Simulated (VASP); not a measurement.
Here is a VASP 6.6.1 calculation.

INCAR

```
ALGO     = Normal         # electronic algorithm
EDIFF    = 1E-6           # SCF threshold, eV
ENCUT    = 600            # plane-wave cutoff, eV
GGA      = PE             # functional
GGA_COMPAT= F            
ISIF     = 2              # what is computed and relaxed
ISMEAR   = 0              # smearing method
LASPH    = T              # aspherical terms in the spheres
LCHARG   = T              # write CHGCAR
LELF     = T              # ELF
LREAL    = F              # projectors in reciprocal space
LVHAR    = T            
LWAVE    = F              # write WAVECAR
NBANDS   = 40             # bands
NELM     = 120            # most SCF steps
PREC     = Accurate       # precision mode
SIGMA    = 0.2            # smearing width, eV
```

Contents of KPOINTS:

```
k-points
0
Gamma
  4 4 4
```

Contents of POSCAR:

```
Nb3C5
1.0
   -2.7223958893      2.7223958893      2.7223958893
    2.7223958893     -2.7223958893      2.7223958893
    2.7223958893      2.7223958893     -2.7223958893
Nb C
3 5
Direct
    0.0000000000      0.5000000000      0.5000000000
    0.5000000000      0.5000000000      0.0000000000
    0.5000000000      0.0000000000      0.5000000000
    0.0000000000      0.0000000000      0.0000000000
    0.0000000000      0.0000000000      0.5000000000
    0.0000000000      0.5000000000      0.0000000000
    0.5000000000      0.0000000000      0.0000000000
    0.5000000000      0.5000000000      0.5000000000
```

Potentials or basis: VASP PAW PBE potentials, release 64 (Nb_sv, C).

Command:

```sh
$ cat potpaw_PBE.64/Nb_sv/POTCAR potpaw_PBE.64/C/POTCAR > POTCAR
$ mpirun -np 1 vasp_std > vasp.out
```

Q: Predict the pressure.

A: -0.4 GPa.

Q: Estimate the band gap on the k mesh.

A: Zero (an odd number of electrons rules out a gap without spin polarisation).

Caveat: the k points lie up to 0.41 Å⁻¹ apart, too coarse for converged energies and pressures of a metal; an odd number of electrons without spin polarisation forces a metal; a magnetic or distorted state may lie lower.

Run time: the PBE single point behind this (8 atoms in its input) needed 83 s (wall time) on one MPI rank of Intel Xeon 8481C. The host was shared with other jobs, which can slow a run.
